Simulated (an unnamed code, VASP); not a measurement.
## Two plane-wave programs on I

```
I
1.0
     3.63503   -2.39502    0.00000
     3.63503    2.39502    0.00000
     0.00000    0.00000    9.79344
I
4
Cartesian
  3.6350 -0.7152 3.7646
  3.6350 1.6799 1.1321
  3.6350 0.7152 6.0288
  3.6350 -1.6799 8.6613
```

Alike in both runs: task relaxation of cell and atoms; functional PBE; k mesh 5 × 5 × 3; occupations fermi-dirac, width 0.05 eV; no spin polarisation.

```csv
,VASP,unnamed code
version,VASP 6.6.1,unnamed code
potentials or method,"VASP PAW PBE potentials, release 64 (I)",unnamed-code PAW
plane-wave cutoff (eV),600,420
valence electrons in the cell,28,68
```

|  | VASP | unnamed code | unnamed code less VASP |
| --- | --- | --- | --- |
| gap on the k mesh at the Fermi level, each at its own relaxed structure (eV) | 1.08 | 1.05 | -0.030 |
| relaxed volume (Å³/atom) | 51.37 | 51.00 | -0.372 |
| relaxed length of the cell vector where the two differ most in proportion (Å) | 5.082 | 5.049 | -0.0330 |

VASP's potentials hold 28 valence electrons a cell and the unnamed code's 68, so a difference there can come from the potentials and not from the codes.

Spin-orbit coupling is off throughout. Noted on VASP's run: the volume moved by over 15 %. Noted on the unnamed code's run: the volume moved by over 15 %; odd divisions of the mesh miss points on the zone boundary, where band edges often lie, so the gap on the mesh can be too wide; the plane-wave basis is chosen anew once the cell has moved, so the energies of steps on either side of that aren't comparable.

Time and hardware:

- unnamed code: 49 s of wall time on 2 threads of an Arm Neoverse V2, started by `dft run input.yaml --threads 2 --pin off --max-ram 5632MiB --backend cpu --events-out ev --progress --plain --runs-dir out`.

Each time is that of a single run on a shared host, so it is rough. The unnamed code's time covers its whole relaxation, of 14 steps. The unnamed code was a development build. These times show the scale of the cost.
